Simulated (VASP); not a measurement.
A run of VASP 6.6.1 is set up as follows.

POSCAR

```
TlOs
1.0
    1.5218822827     -0.8786591456      4.3471560815
    0.0000000000      1.7573182912      4.3471560815
   -1.5218822827     -0.8786591456      4.3471560815
Os Tl
1 1
Direct
    0.0000000000      0.0000000000      0.0000000000
    0.5000000000      0.5000000000      0.5000000000
```

The input INCAR.step1:

```
PREC = Accurate
ENCUT = 520
ISMEAR = -1
SIGMA = 0.05
LREAL = False
LASPH = True
NELM = 80
NBANDS = 18
GGA = PE
ALGO = Normal
EDIFF = 1E-4
LWAVE = True
LCHARG = False
```

INCAR.step2

```
PREC = Accurate
ENCUT = 520
EDIFF = 1E-8
ISMEAR = -1
SIGMA = 0.05
LREAL = False
LASPH = True
NELM = 80
ALGO = Normal
ISIF = 2
LWAVE = False
LCHARG = False
METAGGA = R2SCAN
LMIXTAU = True
LEFG = True
NBANDS = 18
ISTART = 1
```

The input KPOINTS:

```
regular mesh
0
Gamma
  12 12 12
```

Potentials or basis: VASP PAW PBE potentials, release 64 (Os, Tl_d).

Launch:

```sh
$ cat potpaw_PBE.64/Os/POTCAR potpaw_PBE.64/Tl_d/POTCAR > POTCAR
$ cp INCAR.step1 INCAR
$ mpirun -np 1 vasp_std > vasp.out
$ cp INCAR.step2 INCAR
$ mpirun -np 1 vasp_std > vasp.out
```

Estimate the pressure.

6.5 GPa.

Predict the band gap on the k mesh.

zero (an odd number of electrons rules out a gap without spin polarisation).

Stress tensor (GPa, compression positive):
```
6.14 0.00 0.00
0.00 6.14 0.00
0.00 0.00 7.34
```

Caveat: the cell stands under pressure; without QUAD_EFG the Cq values of the log hold for a quadrupole moment of 1 mb, not for the nuclei; the PAW data sets were made with another functional, which shifts forces and pressure a little; spin-orbit coupling is left out, which moves the levels of the heavy elements.

Time and hardware: the VASP run behind this (2 atoms in its input) took 33 min (wall time) on one MPI rank of virtual AMD Turin. The host was shared with other jobs.
